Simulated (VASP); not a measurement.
Write the native input for VASP 6.6.1 that does the following.

```yaml
Task: single point
Functional: PBEsol
Potentials_or_basis: VASP PAW PBE potentials, release 64 (Sr_sv)
Cutoff: 520 eV
k_mesh: 14 × 14 × 14
Occupations: gaussian, width 0.15 eV
Spin: no spin polarisation
Dipole_correction: no
Further_INCAR_settings: ALGO = Fast; EDIFF = 1e-07; NBANDS = 11
```

The structure of Sr lies in POSCAR:

```
Sr
1.0
   -2.3280000000      2.3280000000      2.5220000000
    2.3280000000     -2.3280000000      2.5220000000
    2.3280000000      2.3280000000     -2.5220000000
Sr
1
Direct
    0.0000000000      0.0000000000      0.0000000000
```

This cell differs from its parent crystal: strain -0.040 along x and y, +0.040 along z.

One way to write it, as run:

INCAR

```
  PREC = Accurate
  ENCUT = 520
  EDIFF = 1E-7
  ISMEAR = 0
  SIGMA = 0.15
  LREAL = F
  LASPH = T
  NELM = 100
  ALGO = Fast
  ISIF = 2
  LWAVE = F
  LCHARG = T
  GGA = PS
  LELF = T
  LVHAR = T
  NBANDS = 11
```

KPOINTS

```
Automatic mesh
0
Gamma
  14 14 14
```

Potentials or basis: VASP PAW PBE potentials, release 64 (Sr_sv).

Command:

```bash
$ cat potpaw_PBE.64/Sr_sv/POTCAR > POTCAR
$ mpirun -np 1 vasp_std > vasp.out
```

Results of the run:

* Pressure: -0.7 GPa
* Band gap on the k mesh: zero (bands 5 and 6 overlap by 0.28 eV)

Caveat: the cell differs from its parent crystal (strain -0.040 along x and y, +0.040 along z); the PAW data sets were made with another functional, which shifts forces and pressure a little.

Run time: 100 s on 1 thread of Intel(R) Xeon(R) Platinum 8375C CPU @ 2.90GHz (Ice Lake), on a shared host, peak memory 0.28 GiB.
